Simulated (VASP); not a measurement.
# GaAs (F-43m) in VASP: a series of runs

The runs below take GaAs through single point, with PBE, HSE06.

All numbers are computed with VASP 6.6.1; they aren't measurements. Logs are shortened: lines on timing, memory, paths and dates and some standing lists are left out, and cuts for length are marked.

**Measured values to compare with.**

From “Evidence of valence band perturbations in GaAsN/GaAs(001): A combined variable-angle spectroscopic ellipsometry and modulated photoreflectance investigation”, 2008, arxiv:0805.2212, for a bulk crystal of GaAs at 300 K: band gap 1.418 ± 0.005 eV (direct).

How close the calculation comes is told below.

**1. The cell of the first run**

The structure is cubic, space group F-43m (No. 216). Conventional cell: a = 5.666 Å, b = 5.666 Å, c = 5.666 Å, α = 90.00°, β = 90.00°, γ = 90.00°. Ga (site symmetry -43m) has 4 As at 2.45 Å within 3.2 Å. Within 3.2 Å of As (site symmetry -43m) lie 4 Ga at 2.45 Å.

**2. Single point, PBE**

Contents of INCAR:

```
ALGO     = Normal         # electronic algorithm
EDIFF    = 1E-6           # SCF threshold, eV
ENCUT    = 500            # plane-wave cutoff, eV
GGA      = PE             # functional
GGA_COMPAT= F            
ISIF     = 2              # what is computed and relaxed
ISMEAR   = 0              # smearing method
LASPH    = T              # aspherical terms in the spheres
LCHARG   = F              # write CHGCAR
LREAL    = F              # projectors in reciprocal space
LWAVE    = F              # write WAVECAR
NBANDS   = 16             # bands
NELM     = 120            # most SCF steps
PREC     = Accurate       # precision mode
SIGMA    = 0.01           # smearing width, eV
```

Contents of KPOINTS:

```
k-points
0
Gamma
  8 8 8
```

Contents of POSCAR:

```
GaAs
1.0
    0.0000000000      2.8330831919      2.8330831919
    2.8330831919      0.0000000000      2.8330831919
    2.8330831919      2.8330831919      0.0000000000
Ga As
1 1
Direct
    0.0000000000      0.0000000000      0.0000000000
    0.2500000000      0.2500000000      0.2500000000
```

Potentials or basis: VASP PAW PBE potentials, release 64 (Ga_d, As).

Command:

```
$ cat potpaw_PBE.64/Ga_d/POTCAR potpaw_PBE.64/As/POTCAR > POTCAR
$ mpirun -np 1 vasp_std > vasp.out
```

OUTCAR:

```text
EDIFF = 1E-6
   ENCUT = 500
   GGA = PE
   ISIF = 2
   ISMEAR = 0
   LASPH = T
   LREAL = F
   NELM = 120
   PREC = Accurate

 ion  position               nearest neighbor table
   1  0.000  0.000  0.000-   2 2.45   2 2.45   2 2.45   2 2.45
   2  0.250  0.250  0.250-   1 2.45   1 2.45   1 2.45   1 2.45

  LATTYP: Found a face centered cubic cell.
 ALAT       =     5.6661663838

  Lattice vectors:

 A1 = (   0.0000000000,   2.8330831919,   2.8330831919)
 A2 = (   2.8330831919,   0.0000000000,   2.8330831919)
 A3 = (   2.8330831919,   2.8330831919,   0.0000000000)

Analysis of symmetry for initial positions (statically):
=====================================================================
 Subroutine PRICEL returns:
 Original cell was already a primitive cell.

 Routine SETGRP: Setting up the symmetry group for a
 face centered cubic supercell.

 Subroutine GETGRP returns: Found 24 space group operations
 (whereof 24 operations were pure point group operations)
 out of a pool of 48 trial point group operations.

The static configuration has the point symmetry T_d .

Analysis of symmetry for dynamics (positions and initial velocities):
=====================================================================
 Subroutine PRICEL returns:
 Original cell was already a primitive cell.

 Routine SETGRP: Setting up the symmetry group for a
 face centered cubic supercell.

 Subroutine GETGRP returns: Found 24 space group operations
 (whereof 24 operations were pure point group operations)
 out of a pool of 48 trial point group operations.

The dynamic configuration has the point symmetry T_d .

 Subroutine INISYM returns: Found 24 space group operations
 (whereof 24 operations are pure point group operations),
 and found     1 'primitive' translations

----------------------------------------------------------------------------------------

                                     Primitive cell

  volume of cell :      45.4787

  direct lattice vectors                    reciprocal lattice vectors
     0.000000000  2.833083192  2.833083192    -0.176486169  0.176486169  0.176486169
     2.833083192  0.000000000  2.833083192     0.176486169 -0.176486169  0.176486169
     2.833083192  2.833083192  0.000000000     0.176486169  0.176486169 -0.176486169

  length of vectors
     4.006584673  4.006584673  4.006584673     0.305683012  0.305683012  0.305683012

  position of ions in fractional coordinates (direct lattice)
     0.000000000  0.000000000  0.000000000
     0.250000000  0.250000000  0.250000000

  ion indices of the primitive-cell ions
   primitive index   ion index
                 1           1
                 2           2

----------------------------------------------------------------------------------------

 KPOINTS: k-points

Automatic generation of k-mesh.
 Grid dimensions read from file:
 generate k-points for:    8    8    8

 Generating k-lattice:

  Cartesian coordinates                     Fractional coordinates (reciprocal lattice)
    -0.022060771  0.022060771  0.022060771     0.125000000  0.000000000  0.000000000
     0.022060771 -0.022060771  0.022060771     0.000000000  0.125000000  0.000000000
     0.022060771  0.022060771 -0.022060771     0.000000000  0.000000000  0.125000000

  Length of vectors
     0.038210377  0.038210377  0.038210377

  Shift w.r.t. Gamma in fractional coordinates (k-lattice)
     0.000000000  0.000000000  0.000000000

 Subroutine IBZKPT returns following result:
 ===========================================

 Found     29 irreducible k-points:

 Following reciprocal coordinates:
            Coordinates               Weight
  0.000000  0.000000  0.000000      1.000000
  0.125000  0.000000  0.000000      8.000000
  0.250000  0.000000  0.000000      8.000000
  0.375000  0.000000  0.000000      8.000000
  0.500000  0.000000  0.000000      4.000000
  0.125000  0.125000  0.000000      6.000000
[... 16 lines left out ...]
  0.500000  0.250000  0.125000     48.000000
 -0.375000  0.250000  0.125000     24.000000
 [... further k-points ...]
   k-points           NKPTS =     29   k-points in BZ     NKDIM =     29   number of bands    NBANDS=     16
   number of dos      NEDOS =    301   number of ions     NIONS =      2
   total plane-waves  NPLWV =  27000
   dimension x,y,z NGX =    30 NGY =   30 NGZ =   30
   dimension x,y,z NGXF=    60 NGYF=   60 NGZF=   60
   ions per type =               1   1
   NGX,Y,Z   is equivalent  to a cutoff of  12.45, 12.45, 12.45 a.u.
   NGXF,Y,Z  is equivalent  to a cutoff of  24.90, 24.90, 24.90 a.u.
 SYSTEM =  unknown system
   PREC   = accura    normal or accurate (medium, high low for compatibility)
   ISTART =      0    job   : 0-new  1-cont  2-samecut
   ICHARG =      2    charge: 1-file 2-atom 10-const
   ISPIN  =      1    spin polarized calculation?
   LNONCOLLINEAR =      F non collinear calculations
   LSORBIT =      F    spin-orbit coupling
   LASPH  =      T    aspherical Exc in radial PAW
   ENCUT  =  500.0 eV  36.75 Ry    6.06 a.u.   7.30  7.30  7.30*2*pi/ulx,y,z
   NELM   =    120;   NELMIN=  2; NELMDL= -5     # of ELM steps
   EDIFF  = 0.1E-05   stopping-criterion for ELM
   LREAL  =      F    real-space projection
   EDIFFG = 0.1E-04   stopping-criterion for IOM
   NSW    =      0    number of steps for IOM
   IBRION =     -1    ionic relax: 0-MD 1-quasi-New 2-CG
   NFREE  =      0    steps in history (QN), initial steepest desc. (CG)
   ISIF   =      2    stress and relaxation
   ISYM   =      2    0-nonsym 1-usesym 2-fastsym
   POTIM  = 0.5000    time-step for ionic-motion
   TEBEG  =    0.0;   TEEND  =   0.0 temperature during run
   PSTRESS=    0.0 pullay stress
   NELECT =      18.0000    total number of electrons
   NUPDOWN=      -1.0000    fix difference up-down
   EMIN   =  10.00;   EMAX   =-10.00  energy-range for DOS
   EFERMI =   0.00;   METHOD = LEGACY
   ISMEAR =     0;   SIGMA  =   0.01  broadening in eV -4-tet -1-fermi 0-gaus
   EFERMI_NEDOS =   21; number of points for ismear=-14 and -15
   IALGO  =     38    algorithm
   IMIX   =      4    mixing-type and parameters
     AMIX     =   0.40;   BMIX     =  1.00
     AMIX_MAG =   1.60;   BMIX_MAG =  1.00
  volume/ion in A,a.u.               =      22.74       153.45
  Fermi-wavevector in a.u.,A,eV,Ry     =   1.201978  2.271408 19.657016  1.444750
  Thomas-Fermi vector in A             =   2.337772
   LORBIT       =      0    0 simple, 1 ext, 2 COOP (PROOUT), +10 PAW based schemes
   GGA     = PE    functional components
   LHFCALC =     F    Hartree Fock is set to
   AEXX    =    0.0000 exact exchange contribution
   IVDW    =     0    specifies the selected vdW correction
   LEPSILON=     F    determine dielectric tensor
   LRPA    =     F    only Hartree local field effects (RPA)
 non-spin polarized calculation
 Gauss-broadening in eV      SIGMA  =   0.01
  energy-cutoff  :      500.00
  volume of cell :       45.48
 maximum number of plane-waves:      1174
 NGX is ok and might be reduce to    30
   NGX = 15   NGY = 15   NGZ = 15

 number of electron      17.9999990 magnetization

 Free energy of the ion-electron system (eV)
  ---------------------------------------------------
  ext. energy  EPLUGINS =         0.00000000
  ---------------------------------------------------
  free energy    TOTEN  =        -8.25301803 eV

  energy without entropy =       -8.25301803  energy(sigma->0) =       -8.25301803

 E-fermi :   3.9663     XC(G=0):  -9.5577

 val. band max:        3.8710098140   @ k =   0.0000   0.0000   0.0000
 cond. band min:       4.3412236578   @ k =   0.0000   0.0000   0.0000
 fundamental gap:      0.4702138438
 Fermi energy:         3.9663404509

 k-point     1 :       0.0000    0.0000    0.0000
  band No.  band energies     occupation
      1     -10.9263      2.00000
      2     -10.9263      2.00000
      3     -10.9263      2.00000
      4     -10.8488      2.00000
      5     -10.8488      2.00000
      6      -8.8073      2.00000
[... 8 lines left out ...]
     15      13.9767      0.00000
     16      13.9767      0.00000

 k-point     2 :       0.1250    0.0000    0.0000
  band No.  band energies     occupation
      1     -10.9394      2.00000
      2     -10.9229      2.00000
      3     -10.9229      2.00000
      4     -10.8490      2.00000
      5     -10.8490      2.00000
      6      -8.6265      2.00000
[... 8 lines left out ...]
     15      13.1288      0.00000
     16      13.1288      0.00000

 k-point     3 :       0.2500    0.0000    0.0000
  band No.  band energies     occupation
      1     -10.9680      2.00000
      2     -10.9154      2.00000
      3     -10.9154      2.00000
      4     -10.8485      2.00000
      5     -10.8485      2.00000
      6      -8.1218      2.00000
[... 8 lines left out ...]
     15      12.8877      0.00000
     16      12.8877      0.00000

 k-point     4 :       0.3750    0.0000    0.0000
  band No.  band energies     occupation
      1     -10.9936      2.00000
      2     -10.9094      2.00000
      3     -10.9094      2.00000
      4     -10.8465      2.00000
      5     -10.8465      2.00000
      6      -7.4466      2.00000
[... 8 lines left out ...]
     15      14.0424      0.00000
     16      14.0424      0.00000
[... 324 lines left out ...]
 k-point    22 :       0.3750    0.2500    0.1250
  band No.  band energies     occupation
      1     -10.9898      2.00000
      2     -10.9064      2.00000
      3     -10.9037      2.00000
      4     -10.8565      2.00000
      5     -10.8438      2.00000
      6      -7.6964      2.00000
[... 8 lines left out ...]
     15      14.7662      0.00000
     16      15.2486      0.00000

 k-point    23 :       0.5000    0.2500    0.1250
  band No.  band energies     occupation
      1     -11.0059      2.00000
      2     -10.9028      2.00000
      3     -10.8971      2.00000
      4     -10.8554      2.00000
      5     -10.8441      2.00000
      6      -7.0720      2.00000
[... 8 lines left out ...]
     15      14.6689      0.00000
     16      16.1075      0.00000

 k-point    24 :      -0.3750    0.2500    0.1250
  band No.  band energies     occupation
      1     -11.0119      2.00000
      2     -10.9021      2.00000
      3     -10.8947      2.00000
      4     -10.8530      2.00000
      5     -10.8454      2.00000
      6      -6.7243      2.00000
[... 8 lines left out ...]
     15      15.4632      0.00000
     16      15.9683      0.00000

 [... further k-points ...]
[... 5 lines left out ...]
  --------------------------------------------------------------------------------------
  -------------------------------------------------------------------------------------
  Total        0.8342498      0.8342498      0.8342498      0.0000000      0.0000000     -0.0000000
  in kB       29.3899426     29.3899426     29.3899426      0.0000000      0.0000000     -0.0000000
  external PRESSURE =      29.3899426 kB  Pullay stress =       0.0000000 kB

 VOLUME and BASIS-vectors are now :
 -----------------------------------------------------------------------------
  energy-cutoff  :      500.00
  volume of cell :       45.48
      direct lattice vectors                 reciprocal lattice vectors
     0.000000000  2.833083192  2.833083192    -0.176486169  0.176486169  0.176486169
     2.833083192  0.000000000  2.833083192     0.176486169 -0.176486169  0.176486169
     2.833083192  2.833083192  0.000000000     0.176486169  0.176486169 -0.176486169

 POSITION                                       TOTAL-FORCE (eV/Angst)
 -----------------------------------------------------------------------------------
      0.00000      0.00000      0.00000         0.000000      0.000000      0.000000
      1.41654      1.41654      1.41654        -0.000000     -0.000000     -0.000000
 -----------------------------------------------------------------------------------
    total drift:                               -0.000000     -0.000000      0.000000

  FREE ENERGIE OF THE ION-ELECTRON SYSTEM (eV)
  ---------------------------------------------------
  free  energy   TOTEN  =        -8.2530180261 eV

  energy  without entropy=       -8.2530180261  energy(sigma->0) =       -8.25301803
```

Run time: 16 s. Hardware: 1 thread of Intel Xeon Platinum 8375C at 2.90GHz (Ice Lake), shared host; peak memory 0.17 GiB.

What came out:

* Free energy: -8.2530 eV
* Pressure: 2.9 GPa
* Band gap on the k mesh: 0.47 eV, direct

Levels at points of the mesh, in eV from the valence-band top:
| k point | band 7 | band 8 | band 9 | band 10 | band 11 | band 12 |
| --- | --- | --- | --- | --- | --- | --- |
| (0.00, 0.00, 0.00) | 0.00 | 0.00 | 0.00 | 0.47 | 3.73 | 3.73 |
| (0.50, 0.00, 0.00) | -6.60 | -1.13 | -1.13 | 0.98 | 4.63 | 4.63 |
| (0.50, 0.50, 0.00) | -6.79 | -2.66 | -2.66 | 1.48 | 1.66 | 10.11 |

**3. Single point, PBE**

Contents of INCAR:

```
PREC = Accurate ; ENCUT = 500
EDIFF = 1E-6 ; ISMEAR = 0
SIGMA = 0.01 ; LREAL = False
LASPH = True ; NELM = 120
ALGO = Normal ; ISIF = 2
LWAVE = False ; LCHARG = False
GGA = PE ; NBANDS = 16
GGA_COMPAT = False
```

Contents of KPOINTS:

```
regular mesh
0
Gamma
  10 10 10
```

POSCAR is that of step 2.

Potentials or basis: VASP PAW PBE potentials, release 64 (Ga_d, As).

Command:

```
$ cat potpaw_PBE.64/Ga_d/POTCAR potpaw_PBE.64/As/POTCAR > POTCAR
$ mpirun -np 1 vasp_std > vasp.out
```

Run time: 24 s. Hardware: 1 thread of Intel Xeon Platinum 8375C at 2.90GHz (Ice Lake), shared host; peak memory 0.19 GiB.

Results (log left out):

- Free energy: -8.2568 eV
- Pressure: 3.0 GPa
- Band gap on the k mesh: 0.47 eV, direct

Levels at points of the mesh, in eV from the valence-band top:
```tsv
k point	band 7	band 8	band 9	band 10	band 11	band 12
(0.00, 0.00, 0.00)	0.00	0.00	0.00	0.47	3.73	3.73
(0.50, 0.00, 0.00)	-6.60	-1.13	-1.13	0.98	4.63	4.63
(0.50, 0.50, 0.00)	-6.79	-2.65	-2.65	1.48	1.66	10.11
```

**4. Single point, PBE**

Contents of INCAR:

```
SYSTEM = GaAs
ALGO = Normal
EDIFF = 1E-6
ENCUT = 500
GGA = PE
GGA_COMPAT = .False.
ISIF = 2
ISMEAR = 0
LASPH = .True.
LCHARG = .False.
LREAL = .False.
LWAVE = .False.
NBANDS = 16
NELM = 120
PREC = Accurate
SIGMA = 0.01
```

Contents of KPOINTS:

```
k-points
0
Gamma
  12 12 12
  0 0 0
```

POSCAR is that of step 3.

Command:

```
$ cat potpaw_PBE.64/Ga_d/POTCAR potpaw_PBE.64/As/POTCAR > POTCAR
$ mpirun -np 1 vasp_std > vasp.out
```

Run time: 35 s. Hardware: 1 thread of Intel Xeon Platinum 8375C at 2.90GHz (Ice Lake), shared host; peak memory 0.2 GiB.

The run converged. Its results:

- Free energy: -8.2577 eV
- Pressure: 3.0 GPa
- Band gap on the k mesh: 0.47 eV, direct

Levels at points of the mesh, in eV from the valence-band top:
| k point | band 6 | band 7 | band 8 | band 9 | band 10 | band 11 | band 12 | band 13 |
| --- | --- | --- | --- | --- | --- | --- | --- | --- |
| (0.00, 0.00, 0.00) | -12.68 | 0.00 | 0.00 | 0.00 | 0.47 | 3.73 | 3.73 | 3.73 |
| (0.50, 0.00, 0.00) | -10.93 | -6.60 | -1.13 | -1.13 | 0.98 | 4.63 | 4.63 | 7.75 |
| (0.50, 0.50, 0.00) | -10.20 | -6.79 | -2.65 | -2.65 | 1.48 | 1.66 | 10.11 | 10.11 |

[end of part 1 of 2]
